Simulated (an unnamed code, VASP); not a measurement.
Two plane-wave programs on Be2SeO4

```xyz
7
Lattice="-2.8605 2.8605 2.3333 2.8605 -2.8605 2.3333 2.8605 2.8605 -2.3333" Properties=species:S:1:pos:R:3 pbc="T T T"
Be    0.0000    2.8605    1.1666
Be    2.8605    0.0000    1.1666
Se    0.0000    0.0000    0.0000
O     1.7163    1.7163    0.0000
O     1.1442   -1.1442    2.3333
O     1.1442    1.1442    2.3333
O    -1.1442    1.1442    2.3333
```

Alike in both runs: task relaxation of cell and atoms; functional PBE; k mesh 3 × 3 × 3; occupations gaussian, width 0.15 eV; no spin polarisation.

```csv
,VASP,unnamed code
version,VASP 6.6.1,unnamed code
potentials or method,"VASP PAW PBE potentials, release 64 (Be, Se, O)","scalar-relativistic, plane waves, PAW"
plane-wave cutoff (eV),600,420
valence electrons in the cell,34,44
```

|  | VASP | unnamed code | unnamed code less VASP |
| --- | --- | --- | --- |
| gap on the k mesh at the Fermi level, each at its own relaxed structure (eV) | none | none | - |
| relaxed volume (Å³/atom) | 9.44 | 9.43 | -0.003 |
| relaxed length of the cell vector where the two differ most in proportion (Å) | 4.411 | 4.411 | -0.0006 |

A gap of «none» marks a metal or a gap that the smearing closes. VASP's potentials hold 34 valence electrons a cell and the unnamed code's 44, so a difference there can come from the potentials and not from the codes.

The k mesh is coarse, so the values compare programs but aren't converged.

How long it took:

|  | VASP | unnamed code |
| --- | --- | --- |
| wall time | not given | 22 s |
| run on | 1 core | 1 thread |
| processor | Intel Xeon (Emerald Rapids) | Arm Neoverse N1 |
| launch command | `mpirun -np 1 vasp_std > vasp.out` | `dft run input.yaml --threads 1 --pin off --max-ram 2560MiB --backend cpu --events-out ev --progress --plain --runs-dir out` |

Each run was timed once on a host shared with other jobs, which can slow it. The unnamed code's time covers its whole relaxation, of 9 steps. The unnamed code was a development build. These times show the scale of the cost.
